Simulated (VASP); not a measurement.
The system is GaC4.

```
Ga C
1.0
    -2.55804    2.55804    2.55804
     2.55804   -2.55804    2.55804
     2.55804    2.55804   -2.55804
Ga C
1 4
Cartesian
  0.0000 0.0000 0.0000
  1.2790 1.2790 1.2790
  -1.2790 1.2790 1.2790
  1.2790 1.2790 -1.2790
  1.2790 -1.2790 1.2790
```

The cell was generated, and may not be a known phase.

| Quantity | Value |
| --- | --- |
| Program | VASP 6.6.1 |
| Task | relaxation of cell and atoms |
| Functional | PBE |
| Potentials or basis | VASP PAW PBE potentials, release 64 (Ga_d, C) |
| Cutoff | 600 eV |
| k mesh | 6 × 6 × 6 |
| Occupations | gaussian, width 0.1 eV |
| Spin | no spin polarisation |

At the start: pressure -19.2 GPa; volume 13.39 Å³/atom.

Q: How do energy, volume and symmetry change on relaxing?

A: Over 3 steps the energy falls by 216.9 meV/atom and the volume is 10.45 Å³/atom (-22.0 %); space group Im-3m (No. 229, to 0.1 Å) before and after.

Step by step:
```tsv
step	energy change (eV)	largest force (eV/Å)	pressure (GPa)	volume (Å³)
1	0.0000	0.0000	-19.18	66.95
2	-1.0837	0.0000	-0.87	52.59
3	-1.0847	0.0000	-0.03	52.25
```

Final structure:
```xyz
5
Lattice="-2.3550 2.3550 2.3550 2.3550 -2.3550 2.3550 2.3550 2.3550 -2.3550" Properties=species:S:1:pos:R:3 pbc="T T T"
Ga    0.0000    0.0000    0.0000
C     1.1775    1.1775    1.1775
C    -1.1775    1.1775    1.1775
C     1.1775    1.1775   -1.1775
C     1.1775   -1.1775    1.1775
```

Caveat: the volume moved by over 15 % at a fixed basis, so the end points are rough; an odd number of electrons without spin polarisation forces a metal; a magnetic or distorted state may lie lower.

Time and hardware: the PBE cell relaxation behind this (5 atoms in its input) needed 88 s of wall time on one MPI rank of Intel Xeon 8481C. Command: `mpirun -np 1 vasp_std > vasp.out`. The host was shared, so the time is rough.
